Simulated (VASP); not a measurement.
Input of a VASP 6.6.1 run:

File POSCAR:

```
Cs
1.0
   -3.1348857123      3.1348857123      3.1348857123
    3.1348857123     -3.1348857123      3.1348857123
    3.1348857123      3.1348857123     -3.1348857123
Cs
1
Direct
    0.0000000000      0.0000000000      0.0000000000
```

Contents of INCAR.step1:

```
SYSTEM = Cs
PREC = Accurate ; ENCUT = 520
ISMEAR = 1 ; SIGMA = 0.01
LREAL = .False. ; LASPH = .True.
NELM = 100 ; NBANDS = 10
GGA = PE ; ALGO = Normal
EDIFF = 1E-4 ; LWAVE = .True.
LCHARG = .False.
```

INCAR.step2

```
SYSTEM = Cs
PREC = Accurate ; ENCUT = 520
EDIFF = 1E-6 ; ISMEAR = 1
SIGMA = 0.01 ; LREAL = .False.
LASPH = .True. ; NELM = 100
ALGO = Normal ; ISIF = 2
LWAVE = .False. ; LCHARG = .False.
METAGGA = R2SCAN ; LMIXTAU = .True.
NBANDS = 10 ; ISTART = 1
```

The input KPOINTS:

```
regular mesh
0
Gamma
  7 7 7
  0 0 0
```

Potentials or basis: VASP PAW PBE potentials, release 64 (Cs_sv).

Launch:

```bash
$ cat potpaw_PBE.64/Cs_sv/POTCAR > POTCAR
$ cp INCAR.step1 INCAR
$ mpirun -np 1 vasp_std > vasp.out
$ cp INCAR.step2 INCAR
$ mpirun -np 1 vasp_std > vasp.out
```

(1) What does it give for the band gap on the k mesh?

(2) Estimate the pressure.

Answers

(1) zero (an odd number of electrons rules out a gap without spin polarisation).

(2) 0.0 GPa.

Caveat: the PAW data sets were made with another functional, which shifts forces and pressure a little; spin-orbit coupling is left out, which moves the levels of the heavy elements.

The r2SCAN single point behind this needed 59 s on one MPI rank of Intel Xeon 8481C. The host was shared, so the time is rough.
